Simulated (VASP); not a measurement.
# Sc3Ir (Pm-3m) in VASP: notebook

Runs on Sc3Ir. Level: PBE. Tasks: single point, relaxation of cell and atoms.

Everything below comes from runs of VASP 6.6.1. Logs are shortened: lines on timing, memory, paths and dates and some standing lists are left out, and cuts for length are marked.

## 1. The cell of the first run

It takes space group Pm-3m (No. 221, cubic). The conventional cell has a = 4.272 Å, b = 4.272 Å, c = 4.272 Å, α = 90.00°, β = 90.00°, γ = 90.00°. Within 4.0 Å of Sc (site symmetry 4/mmm) lie 8 Sc at 3.02 Å and 4 Ir at 3.02 Å. Within 4.0 Å of Ir (site symmetry m-3m) lie 12 Sc at 3.02 Å.

## 2. Single point, PBE

INCAR

```
PREC = Accurate
ENCUT = 500
EDIFF = 1E-6
ISMEAR = 0
SIGMA = 0.1
LREAL = False
LASPH = True
NELM = 120
ALGO = Normal
ISIF = 2
LWAVE = False
LCHARG = True
GGA = PE
LELF = True
LVHAR = True
NBANDS = 29
GGA_COMPAT = False
```

KPOINTS

```
Automatic mesh
0
Gamma
  4 4 4
```

POSCAR

```
Sc3Ir
1.0
    4.2721615089      0.0000000000      0.0000000000
    0.0000000000      4.2721615089      0.0000000000
    0.0000000000      0.0000000000      4.2721615089
Sc Ir
3 1
Direct
    0.0000000000      0.5000000000      0.5000000000
    0.5000000000      0.0000000000      0.5000000000
    0.5000000000      0.5000000000      0.0000000000
    0.0000000000      0.0000000000      0.0000000000
```

Potentials or basis: VASP PAW PBE potentials, release 64 (Sc_sv, Ir).

Started as:

```console
$ cat potpaw_PBE.64/Sc_sv/POTCAR potpaw_PBE.64/Ir/POTCAR > POTCAR
$ mpirun -np 1 vasp_std > vasp.out
```

OUTCAR:

```text
PREC = Accurate
   ENCUT = 500
   EDIFF = 1E-6
   ISMEAR = 0
   LREAL = False
   LASPH = True
   NELM = 120
   ISIF = 2
   GGA = PE

 ion  position               nearest neighbor table
   1  0.000  0.500  0.500-   2 3.02   3 3.02   4 3.02   3 3.02   4 3.02   2 3.02   4 3.02   4 3.02
                             2 3.02   3 3.02   3 3.02   2 3.02
   2  0.500  0.000  0.500-   1 3.02   3 3.02   4 3.02   3 3.02   4 3.02   1 3.02   3 3.02   3 3.02
                             1 3.02   4 3.02   4 3.02   1 3.02
   3  0.500  0.500  0.000-   1 3.02   2 3.02   4 3.02   1 3.02   2 3.02   2 3.02   4 3.02   2 3.02
                             1 3.02   4 3.02   1 3.02   4 3.02
   4  0.000  0.000  0.000-   1 3.02   2 3.02   3 3.02   1 3.02   2 3.02   1 3.02   3 3.02   1 3.02
                             2 3.02   3 3.02   2 3.02   3 3.02

  LATTYP: Found a simple cubic cell.
 ALAT       =     4.2721615089

  Lattice vectors:

 A1 = (   4.2721615089,   0.0000000000,   0.0000000000)
 A2 = (   0.0000000000,   4.2721615089,   0.0000000000)
 A3 = (   0.0000000000,   0.0000000000,   4.2721615089)

Analysis of symmetry for initial positions (statically):
=====================================================================
 Subroutine PRICEL returns:
 Original cell was already a primitive cell.

 Routine SETGRP: Setting up the symmetry group for a
 simple cubic supercell.

 Subroutine GETGRP returns: Found 48 space group operations
 (whereof 48 operations were pure point group operations)
 out of a pool of 48 trial point group operations.

The static configuration has the point symmetry O_h .

Analysis of symmetry for dynamics (positions and initial velocities):
=====================================================================
 Subroutine PRICEL returns:
 Original cell was already a primitive cell.

 Routine SETGRP: Setting up the symmetry group for a
 simple cubic supercell.

 Subroutine GETGRP returns: Found 48 space group operations
 (whereof 48 operations were pure point group operations)
 out of a pool of 48 trial point group operations.

The dynamic configuration has the point symmetry O_h .

 Subroutine INISYM returns: Found 48 space group operations
 (whereof 48 operations are pure point group operations),
 and found     1 'primitive' translations

----------------------------------------------------------------------------------------

                                     Primitive cell

  volume of cell :      77.9728

  direct lattice vectors                    reciprocal lattice vectors
     4.272161509  0.000000000  0.000000000     0.234073548  0.000000000  0.000000000
     0.000000000  4.272161509  0.000000000     0.000000000  0.234073548  0.000000000
     0.000000000  0.000000000  4.272161509     0.000000000  0.000000000  0.234073548

  length of vectors
     4.272161509  4.272161509  4.272161509     0.234073548  0.234073548  0.234073548

  position of ions in fractional coordinates (direct lattice)
     0.000000000  0.500000000  0.500000000
     0.500000000  0.000000000  0.500000000
     0.500000000  0.500000000  0.000000000
     0.000000000  0.000000000  0.000000000

  ion indices of the primitive-cell ions
   primitive index   ion index
                 1           1
                 2           2
                 3           3
                 4           4

----------------------------------------------------------------------------------------

 KPOINTS: Automatic mesh

Automatic generation of k-mesh.
 Grid dimensions read from file:
 generate k-points for:    4    4    4

 Generating k-lattice:

  Cartesian coordinates                     Fractional coordinates (reciprocal lattice)
     0.058518387  0.000000000  0.000000000     0.250000000  0.000000000  0.000000000
     0.000000000  0.058518387  0.000000000     0.000000000  0.250000000  0.000000000
     0.000000000  0.000000000  0.058518387     0.000000000  0.000000000  0.250000000

  Length of vectors
     0.058518387  0.058518387  0.058518387

  Shift w.r.t. Gamma in fractional coordinates (k-lattice)
     0.000000000  0.000000000  0.000000000

 Subroutine IBZKPT returns following result:
 ===========================================

 Found     10 irreducible k-points:

 Following reciprocal coordinates:
            Coordinates               Weight
  0.000000  0.000000  0.000000      1.000000
  0.250000  0.000000  0.000000      6.000000
  0.500000  0.000000  0.000000      3.000000
  0.250000  0.250000  0.000000     12.000000
  0.500000  0.250000  0.000000     12.000000
  0.500000  0.500000  0.000000      3.000000
  0.250000  0.250000  0.250000      8.000000
  0.500000  0.250000  0.250000     12.000000
  0.500000  0.500000  0.250000      6.000000
  0.500000  0.500000  0.500000      1.000000
   k-points           NKPTS =     10   k-points in BZ     NKDIM =     10   number of bands    NBANDS=     29
   number of dos      NEDOS =    301   number of ions     NIONS =      4
   total plane-waves  NPLWV =  32768
   dimension x,y,z NGX =    32 NGY =   32 NGZ =   32
   dimension x,y,z NGXF=    64 NGYF=   64 NGZF=   64
   ions per type =               3   1
   NGX,Y,Z   is equivalent  to a cutoff of  12.45, 12.45, 12.45 a.u.
   NGXF,Y,Z  is equivalent  to a cutoff of  24.90, 24.90, 24.90 a.u.
 SYSTEM =  unknown system
   PREC   = accura    normal or accurate (medium, high low for compatibility)
   ISTART =      0    job   : 0-new  1-cont  2-samecut
   ICHARG =      2    charge: 1-file 2-atom 10-const
   ISPIN  =      1    spin polarized calculation?
   LNONCOLLINEAR =      F non collinear calculations
   LSORBIT =      F    spin-orbit coupling
   LASPH  =      T    aspherical Exc in radial PAW
   ENCUT  =  500.0 eV  36.75 Ry    6.06 a.u.   7.79  7.79  7.79*2*pi/ulx,y,z
   NELM   =    120;   NELMIN=  2; NELMDL= -5     # of ELM steps
   EDIFF  = 0.1E-05   stopping-criterion for ELM
   LREAL  =      F    real-space projection
   EDIFFG = 0.1E-04   stopping-criterion for IOM
   NSW    =      0    number of steps for IOM
   IBRION =     -1    ionic relax: 0-MD 1-quasi-New 2-CG
   NFREE  =      0    steps in history (QN), initial steepest desc. (CG)
   ISIF   =      2    stress and relaxation
   ISYM   =      2    0-nonsym 1-usesym 2-fastsym
   POTIM  = 0.5000    time-step for ionic-motion
   TEBEG  =    0.0;   TEEND  =   0.0 temperature during run
   PSTRESS=    0.0 pullay stress
   NELECT =      42.0000    total number of electrons
   NUPDOWN=      -1.0000    fix difference up-down
   EMIN   =  10.00;   EMAX   =-10.00  energy-range for DOS
   EFERMI =   0.00;   METHOD = LEGACY
   ISMEAR =     0;   SIGMA  =   0.10  broadening in eV -4-tet -1-fermi 0-gaus
   EFERMI_NEDOS =   21; number of points for ismear=-14 and -15
   IALGO  =     38    algorithm
   IMIX   =      4    mixing-type and parameters
     AMIX     =   0.40;   BMIX     =  1.00
     AMIX_MAG =   1.60;   BMIX_MAG =  1.00
  volume/ion in A,a.u.               =      19.49       131.55
  Fermi-wavevector in a.u.,A,eV,Ry     =   1.332019  2.517150 24.140455  1.774273
  Thomas-Fermi vector in A             =   2.460985
   LORBIT       =      0    0 simple, 1 ext, 2 COOP (PROOUT), +10 PAW based schemes
   GGA     = PE    functional components
   LHFCALC =     F    Hartree Fock is set to
   AEXX    =    0.0000 exact exchange contribution
   IVDW    =     0    specifies the selected vdW correction
   LEPSILON=     F    determine dielectric tensor
   LRPA    =     F    only Hartree local field effects (RPA)
 non-spin polarized calculation
 Gauss-broadening in eV      SIGMA  =   0.10
  energy-cutoff  :      500.00
  volume of cell :       77.97
 maximum number of plane-waves:      2000
 NGX is ok and might be reduce to    32

 number of electron      42.0000023 magnetization

 Free energy of the ion-electron system (eV)
  ---------------------------------------------------
  ext. energy  EPLUGINS =         0.00000000
  ---------------------------------------------------
  free energy    TOTEN  =       -29.09233436 eV

  energy without entropy =      -29.05360758  energy(sigma->0) =      -29.07297097

 E-fermi :   5.5426     XC(G=0): -11.1509

 val. band max:        5.4802952601   @ k =   0.5000   0.0000   0.0000
 cond. band min:       5.5834733943   @ k =   0.5000   0.2500   0.0000
 fundamental gap:      0.1031781342
 Fermi energy:         5.5425967782

 k-point     1 :       0.0000    0.0000    0.0000
  band No.  band energies     occupation
      1     -43.8327      2.00000
      2     -43.6808      2.00000
      3     -43.6808      2.00000
      4     -22.7017      2.00000
      5     -22.7017      2.00000
      6     -22.7017      2.00000
[... 21 lines left out ...]
     28       9.2946      0.00000
     29       9.2950      0.00000

 k-point     2 :       0.2500    0.0000    0.0000
  band No.  band energies     occupation
      1     -43.8132      2.00000
      2     -43.7001      2.00000
      3     -43.6806      2.00000
      4     -22.6599      2.00000
      5     -22.6599      2.00000
      6     -22.6331      2.00000
[... 21 lines left out ...]
     28       8.7372      0.00000
     29       9.0983      0.00000

 k-point     3 :       0.5000    0.0000    0.0000
  band No.  band energies     occupation
      1     -43.7816      2.00000
      2     -43.7314      2.00000
      3     -43.6803      2.00000
      4     -22.6047      2.00000
      5     -22.6047      2.00000
      6     -22.4590      2.00000
[... 21 lines left out ...]
     28       8.0219      0.00000
     29       8.2915      0.00000

 k-point     4 :       0.2500    0.2500    0.0000
  band No.  band energies     occupation
      1     -43.7959      2.00000
      2     -43.7058      2.00000
      3     -43.6915      2.00000
      4     -22.6949      2.00000
      5     -22.6147      2.00000
      6     -22.5241      2.00000
[... 21 lines left out ...]
     28       8.4892      0.00000
     29       8.8270      0.00000

 k-point     5 :       0.5000    0.2500    0.0000
  band No.  band energies     occupation
      1     -43.7666      2.00000
      2     -43.7310      2.00000
      3     -43.6950      2.00000
      4     -22.6608      2.00000
      5     -22.5640      2.00000
      6     -22.5509      2.00000
[... 21 lines left out ...]
     28       7.9551      0.00000
     29       7.9861      0.00000

 k-point     6 :       0.5000    0.5000    0.0000
  band No.  band energies     occupation
      1     -43.7309      2.00000
      2     -43.7305      2.00000
      3     -43.7305      2.00000
      4     -22.6992      2.00000
      5     -22.6323      2.00000
      6     -22.4458      2.00000
[... 21 lines left out ...]
     28       7.8872      0.00000
     29       7.8948      0.00000

 k-point     7 :       0.2500    0.2500    0.2500
  band No.  band energies     occupation
      1     -43.7815      2.00000
      2     -43.7055      2.00000
      3     -43.7055      2.00000
      4     -22.7663      2.00000
      5     -22.5309      2.00000
      6     -22.5309      2.00000
[... 21 lines left out ...]
     28       8.2868      0.00000
     29       8.6858      0.00000

 k-point     8 :       0.5000    0.2500    0.2500
  band No.  band energies     occupation
      1     -43.7560      2.00000
      2     -43.7306      2.00000
      3     -43.7053      2.00000
      4     -22.7810      2.00000
      5     -22.5722      2.00000
      6     -22.5415      2.00000
[... 21 lines left out ...]
     28       7.8458      0.00000
     29       8.9056      0.00000

 k-point     9 :       0.5000    0.5000    0.2500
  band No.  band energies     occupation
      1     -43.7305      2.00000
      2     -43.7303      2.00000
      3     -43.7303      2.00000
      4     -22.8425      2.00000
      5     -22.6279      2.00000
      6     -22.5535      2.00000
[... 21 lines left out ...]
     28       7.3459      0.00000
     29       8.7982      0.00000

 k-point    10 :       0.5000    0.5000    0.5000
  band No.  band energies     occupation
      1     -43.7301      2.00000
      2     -43.7301      2.00000
      3     -43.7301      2.00000
      4     -22.9322      2.00000
      5     -22.6235      2.00000
      6     -22.6235      2.00000
[... 21 lines left out ...]
     28       6.9990      0.00000
     29       9.0451      0.00000

------------------------ aborting loop because EDIFF is reached ----------------------------------------

  FORCE on cell =-STRESS in cart. coord.  units (eV):
  Direction    XX          YY          ZZ          XY          YZ          ZX
  --------------------------------------------------------------------------------------
  -------------------------------------------------------------------------------------
  Total        0.0511670      0.0511670      0.0511670      0.0000000     -0.0000000      0.0000000
  in kB        1.0513746      1.0513746      1.0513746      0.0000000     -0.0000000      0.0000000
  external PRESSURE =       1.0513746 kB  Pullay stress =       0.0000000 kB

 VOLUME and BASIS-vectors are now :
 -----------------------------------------------------------------------------
  energy-cutoff  :      500.00
  volume of cell :       77.97
      direct lattice vectors                 reciprocal lattice vectors
     4.272161509  0.000000000  0.000000000     0.234073548  0.000000000  0.000000000
     0.000000000  4.272161509  0.000000000     0.000000000  0.234073548  0.000000000
     0.000000000  0.000000000  4.272161509     0.000000000  0.000000000  0.234073548

 POSITION                                       TOTAL-FORCE (eV/Angst)
 -----------------------------------------------------------------------------------
      0.00000      2.13608      2.13608         0.000000      0.000000      0.000000
      2.13608      0.00000      2.13608         0.000000      0.000000      0.000000
      2.13608      2.13608      0.00000         0.000000      0.000000      0.000000
      0.00000      0.00000      0.00000         0.000000      0.000000      0.000000
 -----------------------------------------------------------------------------------
    total drift:                                0.000000     -0.000000     -0.000000

  FREE ENERGIE OF THE ION-ELECTRON SYSTEM (eV)
  ---------------------------------------------------
  free  energy   TOTEN  =       -29.0923343569 eV

  energy  without entropy=      -29.0536075756  energy(sigma->0) =      -29.07297097
```

Wall time 28 s (1 thread of Intel Xeon 8481C, shared host); peak memory 0.18 GiB.

What came out:

```yaml
Free_energy: -29.0923 eV
Pressure: 0.1 GPa
Band_gap_on_the_k_mesh: zero (bands 21 and 22 overlap by 0.67 eV)
```

Caveat: the k points lie up to 0.37 Å⁻¹ apart, too coarse for converged energies and pressures of a metal; spin-orbit coupling is left out, which moves the levels of the heavy elements.

(Continued in part 2 of 2.)

The gap in the log of VASP goes by the Fermi energy; the results here count the filled bands.